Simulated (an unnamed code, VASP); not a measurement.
**CoO: VASP beside the unnamed code**

```xyz
4
Lattice="-2.1311 -2.1311 4.2921 -4.2921 -2.1311 2.1311 -2.1311 -4.2921 2.1311" Properties=species:S:1:pos:R:3 pbc="T T T"
Co    0.0000    0.0000    0.0000
Co   -4.2771   -4.2771    4.2771
O     2.1535    2.1535    2.1685
O    -2.1236   -2.1236    6.4456
```

Alike in both runs: functional PBE; k mesh 10 × 10 × 10; occupations gaussian, width 0.05 eV; collinear spin; Hubbard terms Co d U = 3.3 eV.

The unnamed code relaxed the structure, and its values are those at the end. VASP's run is a single point on that final structure, the one shown.

```csv
,VASP,unnamed code
version,VASP 6.6.1,unnamed code
potentials or method,"VASP PAW PBE potentials, release 64 (Co_sv, O)","scalar-relativistic, plane waves, PAW"
plane-wave cutoff (eV),700,420
valence electrons in the cell,46,46
```

```tsv
	VASP	unnamed code	unnamed code less VASP
pressure (GPa)	-5.9	0.0	+5.90
net moment per atom (μB)	0.00	0.00	0.000
size of the moment on the site where the two differ most (μB)	2.63	2.54	-0.088
```

Site moments also hang on the region over which each program counts them. The programs project onto different local orbitals, so the same U acts differently, and such runs can settle in different states.

Cost of the runs:

|  | VASP | unnamed code |
| --- | --- | --- |
| wall time | not given | 41 s |
| run on | 1 core | 2 threads |
| processor | Intel Xeon 6975P-C (Granite Rapids) | Arm Neoverse V2 |
| launch command | `mpirun -np 1 vasp_std > vasp.out` | `dft run input.yaml --threads 2 --pin off --max-ram 5120MiB --backend cpu --events-out ev --progress --plain --runs-dir out` |

Each run was timed once on a host shared with other jobs, which can slow it. The unnamed code's time covers its whole relaxation, of 6 steps. The unnamed code was a development build.
